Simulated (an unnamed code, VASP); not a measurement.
# One calculation of N, two programs

The input INCAR:

```
PREC = Accurate
ENCUT = 520
EDIFF = 1E-7
ISMEAR = 0
SIGMA = 0.15
LREAL = False
LASPH = True
NELM = 100
ALGO = Normal
ISIF = 2
LWAVE = False
LCHARG = False
NBANDS = 12
```

The input KPOINTS:

```
Automatic mesh
0
Gamma
  15 15 8
```

Contents of POSCAR:

```
N
1.0
    3.7741617156      0.0000000000      0.0000000000
   -1.8870808578      3.2685199237      0.0000000000
    0.0000000000      0.0000000000      5.6544000000
N
2
Direct
    0.3333333333      0.6666666667      0.2500000000
    0.6666666667      0.3333333333      0.7500000000
```

Input for the unnamed code:

```yaml
crystal:
  lattice:
    - [3.7741617156, 0.0, 0.0]
    - [-1.8870808578, 3.2685199237, 0.0]
    - [0.0, 0.0, 5.6544]
  atoms:
    - { symbol: "N", position: [0.3333333333, 0.6666666667, 0.25] }
    - { symbol: "N", position: [0.6666666667, 0.3333333333, 0.75] }
basis:
  ecutwfc: 420
kpoints:
  mp_grid: { grid: [15, 15, 8] }
hamiltonian:
  xc: lda
scf:
  occupations: { method: gaussian, width: 0.15 }
output:
  forces: true
  stress: true
  eigenvalues: true
```

Change from the starting cell: strain +0.040 along x and y, -0.040 along z, atoms carried along.

Alike in both runs: task single point; functional LDA; k mesh 15 × 15 × 8; occupations gaussian, width 0.15 eV; no spin polarisation.

```csv
,VASP,unnamed code
version,VASP 6.6.1,unnamed code
potentials or method,"VASP PAW LDA potentials, release 64 (N)","scalar-relativistic, plane waves, PAW"
plane-wave cutoff (eV),520,420
valence electrons in the cell,10,10
```

VASP gave:

```
gap on the k mesh at the Fermi level (eV)                     : none
pressure (GPa)                                                : -7.8
traceless stress, the component that is largest in VASP (GPa) : -1.45
```

What did the unnamed code give for the same quantities?

gap on the k mesh at the Fermi level (eV): none; pressure (GPa): -7.7; traceless stress, the component that is largest in VASP (GPa): -1.42.

LDA's correlation is that of Perdew and Zunger in VASP and of Perdew and Wang (1992) in the unnamed code. A gap of «none» marks a metal or a gap that the smearing closes.
